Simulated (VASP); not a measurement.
# Re (I4/mmm) in VASP: further runs, part 2 of 2

VASP 6.6.1.

## 4. Single point, PBEsol (strain +0.030 along x and y, -0.015 along z)

INCAR reads:

```
PREC = Accurate
ENCUT = 520
EDIFF = 1E-6
ISMEAR = 0
SIGMA = 0.15
LREAL = F
LASPH = T
NELM = 80
ALGO = Normal
ISIF = 2
LWAVE = F
LCHARG = T
GGA = PS
LELF = T
LVHAR = T
NBANDS = 10
```

KPOINTS reads:

```
regular mesh
0
Gamma
  20 20 20
```

POSCAR reads:

```
Re
1.0
    0.0000000000      2.0342500000      1.9453750000
    2.0342500000      0.0000000000      1.9453750000
    2.0342500000      2.0342500000      0.0000000000
Re
1
Direct
    0.0000000000      0.0000000000      0.0000000000
```

Potentials or basis: VASP PAW PBE potentials, release 64 (Re).

On the command line:

```bash
cat potpaw_PBE.64/Re/POTCAR > POTCAR
mpirun -np 1 vasp_std > vasp.out
```

OUTCAR:

```text
PREC = Accurate
   ENCUT = 520
   EDIFF = 1E-6
   ISMEAR = 0
   LREAL = F
   LASPH = T
   NELM = 80
   ISIF = 2
   GGA = PS

 ion  position               nearest neighbor table
   1  0.000  0.000  0.000-

  LATTYP: Found a body centered tetragonal cell.
 ALAT       =     2.8768639393
 C/A-ratio  =     1.3524275329

  Lattice vectors:

 A1 = (   0.0000000000,  -2.0342500000,  -1.9453750000)
 A2 = (   0.0000000000,   2.0342500000,  -1.9453750000)
 A3 = (   2.0342500000,   0.0000000000,   1.9453750000)

[... 490 lines left out ...]
     10      28.2927      0.00000

 [... further k-points ...]

------------------------ aborting loop because EDIFF is reached ----------------------------------------

  FORCE on cell =-STRESS in cart. coord.  units (eV):
  Direction    XX          YY          ZZ          XY          YZ          ZX
  --------------------------------------------------------------------------------------
  -------------------------------------------------------------------------------------
  Total       -3.4364910     -3.4364910     -2.4581922      0.0000000      0.0000000      0.0000000
  in kB     -341.9666969   -341.9666969   -244.6157621      0.0000000      0.0000000      0.0000000
  external PRESSURE =    -309.5163853 kB  Pullay stress =       0.0000000 kB

 VOLUME and BASIS-vectors are now :
 -----------------------------------------------------------------------------
  energy-cutoff  :      520.00
  volume of cell :       16.10
      direct lattice vectors                 reciprocal lattice vectors
     0.000000000  2.034250000  1.945375000    -0.245790832  0.245790832  0.257019855
     2.034250000  0.000000000  1.945375000     0.245790832 -0.245790832  0.257019855
     2.034250000  2.034250000  0.000000000     0.245790832  0.245790832 -0.257019855

 POSITION                                       TOTAL-FORCE (eV/Angst)
 -----------------------------------------------------------------------------------
      0.00000      0.00000      0.00000         0.000000      0.000000      0.000000
 -----------------------------------------------------------------------------------
    total drift:                               -0.000000      0.000000     -0.000000

  FREE ENERGIE OF THE ION-ELECTRON SYSTEM (eV)
  ---------------------------------------------------
  free  energy   TOTEN  =       -13.1335457684 eV

  energy  without entropy=      -13.1227664194  energy(sigma->0) =      -13.12815609
```

OSZICAR:

```text
N       E                     dE             d eps       ncg     rms          rms(c)
DAV:   1     0.450349461118E+01    0.45035E+01   -0.33720E+03 20204   0.754E+02
DAV:   2    -0.135959315293E+02   -0.18099E+02   -0.16810E+02 19774   0.159E+02
DAV:   3    -0.139841687175E+02   -0.38824E+00   -0.37589E+00 21200   0.378E+01
DAV:   4    -0.139858818212E+02   -0.17131E-02   -0.17120E-02 20886   0.115E+00
DAV:   5    -0.139858847261E+02   -0.29049E-05   -0.29065E-05 18654   0.282E-02    0.264E+01
DAV:   6    -0.133307840490E+02    0.65510E+00   -0.67033E-01 20228   0.211E+01    0.934E+00
DAV:   7    -0.131410197305E+02    0.18976E+00   -0.39691E-01 20434   0.155E+01    0.105E+00
DAV:   8    -0.131339246793E+02    0.70951E-02   -0.47236E-03 20304   0.721E-01    0.253E-01
DAV:   9    -0.131335393666E+02    0.38531E-03   -0.29420E-04 18594   0.135E-01    0.212E-02
DAV:  10    -0.131335456500E+02   -0.62834E-05   -0.12828E-05 17290   0.255E-02    0.483E-03
DAV:  11    -0.131335457684E+02   -0.11839E-06   -0.13369E-07 10320   0.771E-03
   1 F= -.13133546E+02 E0= -.13128156E+02  d E =-.107793E-01
```

Run time: 2.2 min. Hardware: 1 thread of Oxide Virtual Turin-like, shared host; peak memory 0.2 GiB.

Results:

```yaml
Free_energy: -13.1335 eV
Pressure: -31.0 GPa
Band_gap_on_the_k_mesh: zero (an odd number of electrons rules out a gap without spin polarisation)
```

Caveat: the cell differs from its parent crystal (strain +0.030 along x and y, -0.015 along z); the stress differs along the axes, from -34 to -24 GPa; the PAW data sets were made with another functional, which shifts forces and pressure a little; spin-orbit coupling is left out, which moves the levels of the heavy elements.

## 5. The runs side by side

| cell | gap on the mesh (eV) | pressure (GPa) |
| --- | --- | --- |
| a = 2.773, b = 2.773, c = 2.835 Å, angles 59.3, 59.3, 61.5°, 1 atom | none | -18.5 |
| a = 2.794, b = 2.794, c = 2.877 Å, angles 59.0, 59.0, 62.0°, 1 atom | none | -26.8 |
| a = 2.815, b = 2.815, c = 2.877 Å, angles 59.3, 59.3, 61.5°, 1 atom | none | -31.0 |

Alike in all rows: task single point; level PBEsol; potentials or basis VASP PAW PBE potentials, release 64 (Re); no spin polarisation; k mesh 20 × 20 × 20; cutoff (eV) 520; smearing gaussian 0.15 eV.

Caveats: the PAW data sets were made with another functional, which shifts forces and pressure a little; spin-orbit coupling is left out, which moves the levels of the heavy elements; the stress differs along the axes, from -22 to -11 GPa (at least some runs); the stress differs along the axes, from -31 to -18 GPa (at least some runs); the stress differs along the axes, from -34 to -24 GPa (at least some runs).

Total energies depend on the potentials used, so only differences within one code and one set of settings carry meaning.
